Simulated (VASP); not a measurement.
# Cu (I4/mmm) in VASP: relaxation of cell and atoms with LDA

Aim: the relaxation of cell and atoms of Cu with LDA.

All numbers are computed with VASP 6.6.1; they aren't measurements. Logs are shortened: lines on timing, memory, paths and dates and some standing lists are left out, and cuts for length are marked.

### Step 1. The cell of the first run

The structure is tetragonal, space group I4/mmm (No. 139). The conventional cell has a = 2.940 Å, b = 2.940 Å, c = 2.760 Å, α = 90.00°, β = 90.00°, γ = 90.00°. Cu (site symmetry 4/mmm) has 14 Cu at 2.50 to 2.94 Å within 3.3 Å.

### Step 2. Relaxation of cell and atoms, LDA

Input file INCAR:

```
SYSTEM = Cu
PREC     = Accurate       ! precision mode
ENCUT    = 820            ! plane-wave cutoff, eV
EDIFF    = 1E-7           ! SCF threshold, eV
ISMEAR   = -1             ! smearing method
SIGMA    = 0.05           ! smearing width, eV
LREAL    = .False.        ! projectors in reciprocal space
LASPH    = .True.         ! aspherical terms in the spheres
NELM     = 120            ! most SCF steps
ALGO     = Normal         ! electronic algorithm
ISIF     = 3              ! what is computed and relaxed
LWAVE    = .False.        ! write WAVECAR
LCHARG   = .False.        ! write CHGCAR
IBRION   = 2              ! ionic algorithm
NSW      = 100            ! ionic steps
EDIFFG   = -0.005         ! ionic threshold
GGA_COMPAT= .False.      
NELMIN   = 4
```

Input file KPOINTS:

```
Automatic mesh
0
Gamma
  16 16 16
  0 0 0
```

Input file POSCAR:

```
Cu
1.0
   -1.4698188270      1.4698188270      1.3801589208
    1.4698188270     -1.4698188270      1.3801589208
    1.4698188270      1.4698188270     -1.3801589208
Cu
1
Direct
    0.0000000000      0.0000000000      0.0000000000
```

Potentials or basis: VASP PAW LDA potentials, release 64 (Cu_sv_GW).

Run with:

```sh
> cat potpaw_LDA.64/Cu_sv_GW/POTCAR > POTCAR
> mpirun -np 1 vasp_std > vasp.out
```

OUTCAR:

```text
SYSTEM = Cu
   PREC = Accurate
   ENCUT = 820
   EDIFF = 1E-7
   ISMEAR = -1
   LREAL = .False.
   LASPH = .True.
   NELM = 120
   ISIF = 3
   IBRION = 2
   NSW = 100
   EDIFFG = -0.005
   NELMIN = 4

 ion  position               nearest neighbor table
   1  0.000  0.000  0.000-

  LATTYP: Found a body centered tetragonal cell.
 ALAT       =     2.9396376540
 C/A-ratio  =     0.9389993484

  Lattice vectors:

 A1 = (  -1.4698188270,   1.4698188270,   1.3801589208)
 A2 = (   1.4698188270,  -1.4698188270,   1.3801589208)
 A3 = (   1.4698188270,   1.4698188270,  -1.3801589208)

Analysis of symmetry for initial positions (statically):
=====================================================================
 Subroutine PRICEL returns:
 Original cell was already a primitive cell.

 Routine SETGRP: Setting up the symmetry group for a
 body centered tetragonal supercell.

 Subroutine GETGRP returns: Found 16 space group operations
 (whereof 16 operations were pure point group operations)
 out of a pool of 16 trial point group operations.

The static configuration has the point symmetry D_4h.

Analysis of symmetry for dynamics (positions and initial velocities):
=====================================================================
 Subroutine PRICEL returns:
 Original cell was already a primitive cell.

 Routine SETGRP: Setting up the symmetry group for a
 body centered tetragonal supercell.

 Subroutine GETGRP returns: Found 16 space group operations
 (whereof 16 operations were pure point group operations)
 out of a pool of 16 trial point group operations.

The dynamic configuration has the point symmetry D_4h.

 Subroutine INISYM returns: Found 16 space group operations
 (whereof 16 operations are pure point group operations),
 and found     1 'primitive' translations

----------------------------------------------------------------------------------------

                                     Primitive cell

  volume of cell :      11.9266

  direct lattice vectors                    reciprocal lattice vectors
    -1.469818827  1.469818827  1.380158921     0.000000000  0.340177980  0.362277121
     1.469818827 -1.469818827  1.380158921     0.340177980  0.000000000  0.362277121
     1.469818827  1.469818827 -1.380158921     0.340177980  0.340177980  0.000000000

  length of vectors
     2.495109900  2.495109900  2.495109900     0.496956508  0.496956508  0.481084313

  position of ions in fractional coordinates (direct lattice)
     0.000000000  0.000000000  0.000000000

  ion indices of the primitive-cell ions
   primitive index   ion index
                 1           1

----------------------------------------------------------------------------------------

 KPOINTS: Automatic mesh

Automatic generation of k-mesh.
 Grid dimensions read from file:
 generate k-points for:   16   16   16

 Generating k-lattice:

  Cartesian coordinates                     Fractional coordinates (reciprocal lattice)
     0.000000000  0.021261124  0.022642320     0.062500000  0.000000000  0.000000000
     0.021261124  0.000000000  0.022642320     0.000000000  0.062500000  0.000000000
     0.021261124  0.021261124  0.000000000     0.000000000  0.000000000  0.062500000

  Length of vectors
     0.031059782  0.031059782  0.030067770

  Shift w.r.t. Gamma in fractional coordinates (k-lattice)
     0.000000000  0.000000000  0.000000000

 Subroutine IBZKPT returns following result:
 ===========================================

 Found    349 irreducible k-points:

 Following reciprocal coordinates:
            Coordinates               Weight
  0.000000  0.000000  0.000000      1.000000
  0.062500  0.000000  0.000000      8.000000
  0.125000  0.000000  0.000000      8.000000
  0.187500  0.000000  0.000000      8.000000
  0.250000  0.000000  0.000000      8.000000
  0.312500  0.000000 -0.000000      8.000000
[... 16 lines left out ...]
 -0.125000  0.062500  0.000000     16.000000
 -0.062500  0.062500  0.000000      4.000000
 [... further k-points ...]
   k-points           NKPTS =    349   k-points in BZ     NKDIM =    349   number of bands    NBANDS=     13
   number of dos      NEDOS =    301   number of ions     NIONS =      1
   total plane-waves  NPLWV =  13824
   dimension x,y,z NGX =    24 NGY =   24 NGZ =   24
   dimension x,y,z NGXF=    48 NGYF=   48 NGZF=   48
   ions per type =               1
   NGX,Y,Z   is equivalent  to a cutoff of  15.99, 15.99, 15.99 a.u.
   NGXF,Y,Z  is equivalent  to a cutoff of  31.98, 31.98, 31.98 a.u.
 SYSTEM =  Cu
   PREC   = accura    normal or accurate (medium, high low for compatibility)
   ISTART =      0    job   : 0-new  1-cont  2-samecut
   ICHARG =      2    charge: 1-file 2-atom 10-const
   ISPIN  =      1    spin polarized calculation?
   LNONCOLLINEAR =      F non collinear calculations
   LSORBIT =      F    spin-orbit coupling
   LASPH  =      T    aspherical Exc in radial PAW
   ENCUT  =  820.0 eV  60.27 Ry    7.76 a.u.   5.83  5.83  5.83*2*pi/ulx,y,z
   NELM   =    120;   NELMIN=  4; NELMDL= -5     # of ELM steps
   EDIFF  = 0.1E-06   stopping-criterion for ELM
   LREAL  =      F    real-space projection
   EDIFFG = -.5E-02   stopping-criterion for IOM
   NSW    =    100    number of steps for IOM
   IBRION =      2    ionic relax: 0-MD 1-quasi-New 2-CG
   NFREE  =      1    steps in history (QN), initial steepest desc. (CG)
   ISIF   =      3    stress and relaxation
   ISYM   =      2    0-nonsym 1-usesym 2-fastsym
   POTIM  = 0.5000    time-step for ionic-motion
   TEBEG  =    0.0;   TEEND  =   0.0 temperature during run
   PSTRESS=    0.0 pullay stress
   NELECT =      19.0000    total number of electrons
   NUPDOWN=      -1.0000    fix difference up-down
   EMIN   =  10.00;   EMAX   =-10.00  energy-range for DOS
   EFERMI =   0.00;   METHOD = LEGACY
   ISMEAR =    -1;   SIGMA  =   0.05  broadening in eV -4-tet -1-fermi 0-gaus
   EFERMI_NEDOS =   21; number of points for ismear=-14 and -15
   IALGO  =     38    algorithm
   IMIX   =      4    mixing-type and parameters
     AMIX     =   0.40;   BMIX     =  1.00
     AMIX_MAG =   1.60;   BMIX_MAG =  1.00
  volume/ion in A,a.u.               =      11.93        80.48
  Fermi-wavevector in a.u.,A,eV,Ry     =   1.911997  3.613150 49.739243  3.655731
  Thomas-Fermi vector in A             =   2.948475
   LORBIT       =      0    0 simple, 1 ext, 2 COOP (PROOUT), +10 PAW based schemes
   GGA     = CA    functional components
   LHFCALC =     F    Hartree Fock is set to
   AEXX    =    0.0000 exact exchange contribution
   IVDW    =     0    specifies the selected vdW correction
   LEPSILON=     F    determine dielectric tensor
   LRPA    =     F    only Hartree local field effects (RPA)
 conjugate gradient relaxation of ions
 non-spin polarized calculation
  energy-cutoff  :      820.00
  volume of cell :       11.93
 maximum number of plane-waves:       650
   NGX = 11   NGY = 11   NGZ = 11

--------------------------------------- Ionic step        1  -------------------------------------------

 number of electron      19.0000005 magnetization

 Free energy of the ion-electron system (eV)
  ---------------------------------------------------
  ext. energy  EPLUGINS =         0.00000000
  ---------------------------------------------------
  free energy    TOTEN  =        -4.77721920 eV

  energy without entropy =       -4.77295643  energy(sigma->0) =       -4.77508782

------------------------ aborting loop because EDIFF is reached ----------------------------------------

  FORCE on cell =-STRESS in cart. coord.  units (eV):
  Direction    XX          YY          ZZ          XY          YZ          ZX
  --------------------------------------------------------------------------------------
  -------------------------------------------------------------------------------------
  Total       -1.0260769     -1.0260769     -1.0522769      0.0000000      0.0000000      0.0000000
  in kB     -137.8395344   -137.8395344   -141.3591508      0.0000000      0.0000000      0.0000000
  external PRESSURE =    -139.0127398 kB  Pullay stress =       0.0000000 kB
[... 86 lines left out ...]
  FREE ENERGIE OF THE ION-ELECTRON SYSTEM (eV)
  ---------------------------------------------------
  free  energy   TOTEN  =        -4.8243748831 eV

  energy  without entropy=       -4.8203924118  energy(sigma->0) =       -4.82238365

[... ionic steps 4 to 24 ...]

--------------------------------------- Ionic step       25  -------------------------------------------

 number of electron      18.9999992 magnetization

------------------------ aborting loop because EDIFF is reached ----------------------------------------

  FORCE on cell =-STRESS in cart. coord.  units (eV):
  Direction    XX          YY          ZZ          XY          YZ          ZX
  --------------------------------------------------------------------------------------
  -------------------------------------------------------------------------------------
  Total        0.0254309      0.0254309      0.0234401      0.0000000      0.0000000      0.0000000
  in kB        3.7350647      3.7350647      3.4426813      0.0000000      0.0000000      0.0000000
  external PRESSURE =       3.6376035 kB  Pullay stress =       0.0000000 kB
[... 55 lines left out ...]
  energy  without entropy=       -4.8211837398  energy(sigma->0) =       -4.82293760

--------------------------------------- Ionic step       27  -------------------------------------------

 number of electron      18.9999992 magnetization

 Free energy of the ion-electron system (eV)
  ---------------------------------------------------
  ext. energy  EPLUGINS =         0.00000000
  ---------------------------------------------------
  free energy    TOTEN  =        -4.82469194 eV

  energy without entropy =       -4.82118643  energy(sigma->0) =       -4.82293919

 E-fermi :   8.2085     XC(G=0): -14.3313

 val. band max:        8.2051640928   @ k =  -0.1250   0.4375   0.1250
 cond. band min:       8.2104905827   @ k =  -0.0625   0.5000   0.0625
 fundamental gap:      0.0053264899
 Fermi energy:         8.2085355138

 k-point     1 :       0.0000    0.0000    0.0000
  band No.  band energies     occupation
      1    -103.5318      2.00000
      2     -61.4115      2.00000
      3     -61.3990      2.00000
      4     -61.3990      2.00000
      5      -1.8236      2.00000
      6       4.5292      2.00000
      7       4.9560      2.00000
      8       4.9560      2.00000
      9       5.6779      2.00000
     10       6.1424      2.00000
     11      32.9405      0.00000
     12      32.9405      0.00000
     13      35.7075      0.00000
[... 353 lines left out ...]
 k-point    24 :      -0.0625    0.0625    0.0000
  band No.  band energies     occupation
      1    -103.5310      2.00000
      2     -61.4134      2.00000
      3     -61.4049      2.00000
      4     -61.3988      2.00000
      5      -1.6738      2.00000
      6       4.5357      2.00000
      7       4.9315      2.00000
      8       5.0160      2.00000
      9       5.6463      2.00000
     10       6.1343      2.00000
     11      30.9842      0.00000
     12      33.0127      0.00000
     13      35.3494      0.00000

 [... further k-points ...]

------------------------ aborting loop because EDIFF is reached ----------------------------------------

  FORCE on cell =-STRESS in cart. coord.  units (eV):
  Direction    XX          YY          ZZ          XY          YZ          ZX
  --------------------------------------------------------------------------------------
  -------------------------------------------------------------------------------------
  Total        0.0020773      0.0020773      0.0023280      0.0000000      0.0000000      0.0000000
  in kB        0.3043787      0.3043787      0.3411058      0.0000000      0.0000000      0.0000000
  external PRESSURE =       0.3166211 kB  Pullay stress =       0.0000000 kB
[... 16 lines left out ...]
  FREE ENERGIE OF THE ION-ELECTRON SYSTEM (eV)
  ---------------------------------------------------
  free  energy   TOTEN  =        -4.8246919413 eV

  energy  without entropy=       -4.8211864298  energy(sigma->0) =       -4.82293919

 reached required accuracy - stopping structural energy minimisation
```

Wall time 12 min (1 thread of AMD EPYC 9R45 (Zen 5), shared host); peak memory 0.24 GiB.

What came out:

* Free energy: -4.8247 eV
* Relaxed volume: 10.93 Å³/atom
* Relaxed cell: a = 2.426 Å, b = 2.426 Å, c = 2.426 Å, α = 107.10°, β = 107.10°, γ = 114.34°
* Space group after relaxing (to 0.1 Å): I4/mmm (No. 139)
* Energy gained by relaxing: 47.5 meV/atom
* Ionic steps: 27
* Pressure after relaxing: 0.0 GPa
* Band gap on the k mesh: zero (an odd number of electrons rules out a gap without spin polarisation)

Step by step:
```tsv
step	energy change (eV)	largest force (eV/Å)	pressure (GPa)	volume (Å³)
1	0.0000	0.0000	-13.90	11.93
2	-0.0159	0.0000	15.12	10.23
3	-0.0472	0.0000	-0.26	10.94
4	-0.0471	0.0000	0.18	10.92
5	-0.0472	0.0000	-0.08	10.94
6	-0.0472	0.0000	0.01	10.93
7	-0.0472	0.0000	-0.01	10.93
8	-0.0472	0.0000	-0.06	10.93
9	-0.0472	0.0000	-0.06	10.94
10	-0.0472	0.0000	-0.16	10.94
11	-0.0472	0.0000	-0.27	10.95
12	-0.0473	0.0000	-0.50	10.96
13	-0.0473	0.0000	-0.87	10.98
14	-0.0474	0.0000	-0.61	10.97
15	-0.0474	0.0000	-0.64	10.97
16	-0.0474	0.0000	-0.62	10.97
17	-0.0474	0.0000	-0.61	10.97
18	-0.0474	0.0000	-0.62	10.97
19	-0.0474	0.0000	-0.60	10.97
20	-0.0474	0.0000	-0.45	10.96
21	-0.0474	0.0000	-0.57	10.96
22	-0.0474	0.0000	-0.48	10.96
23	-0.0475	0.0000	-0.38	10.95
24	-0.0475	0.0000	-0.14	10.94
25	-0.0474	0.0000	0.36	10.91
26	-0.0475	0.0000	0.13	10.93
27	-0.0475	0.0000	0.03	10.93
```

Final structure:
```
Cu
1.0
    -1.44155    1.44155    1.31545
     1.44155   -1.44155    1.31545
     1.44155    1.44155   -1.31545
Cu
1
Direct
  0.00000 0.00000 0.00000
```
